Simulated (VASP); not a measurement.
Crystal: MnSb.

```
CELL_PARAMETERS angstrom
0.00000 2.79502 2.79502
2.79502 0.00000 2.79502
2.79502 2.79502 0.00000
ATOMIC_POSITIONS crystal
Mn 0.00000 0.00000 0.00000
Sb 0.50000 0.50000 0.50000
```

```yaml
Program: VASP 6.6.1
Task: relaxation of cell and atoms
Functional: PBE
Potentials_or_basis: VASP PAW PBE potentials, release 64 (Mn_pv, Sb)
Cutoff: 600 eV
k_mesh: 14 × 14 × 14
Occupations: gaussian, width 0.1 eV
Spin: no spin polarisation
```

At the start: pressure -14.1 GPa; volume 21.83 Å³/atom.

Where does the relaxation end?

Over 6 steps the energy falls by 202.7 meV/atom and the volume is 17.99 Å³/atom (-17.6 %); space group Fm-3m (No. 225, to 0.1 Å) before and after.

The path:
| step | energy change (eV) | largest force (eV/Å) | pressure (GPa) | volume (Å³) |
| --- | --- | --- | --- | --- |
| 1 | 0.0000 | 0.0000 | -14.06 | 43.67 |
| 2 | -0.2732 | 0.0000 | 13.89 | 32.65 |
| 3 | -0.4053 | 0.0000 | -0.15 | 36.03 |
| 4 | -0.4053 | 0.0000 | 0.31 | 35.89 |
| 5 | -0.4053 | 0.0000 | -0.23 | 36.06 |
| 6 | -0.4053 | 0.0000 | 0.01 | 35.98 |

Final structure:
```
Mn Sb
1.0
     0.00000    2.62037    2.62037
     2.62037    0.00000    2.62037
     2.62037    2.62037    0.00000
Mn Sb
1 1
Cartesian
  0.0000 0.0000 0.0000
  2.6204 2.6204 2.6204
```

Caveat: the volume moved by over 15 % at a fixed basis, so the end points are rough; the run has no spin polarisation.

Run time: the PBE cell relaxation behind this (2 atoms in its input) took 2.2 min (wall time) on one MPI rank of Intel Xeon 6975P-C (Granite Rapids). Launch command: `mpirun -np 1 vasp_std > vasp.out`. The host was shared with other jobs, which can slow a run.
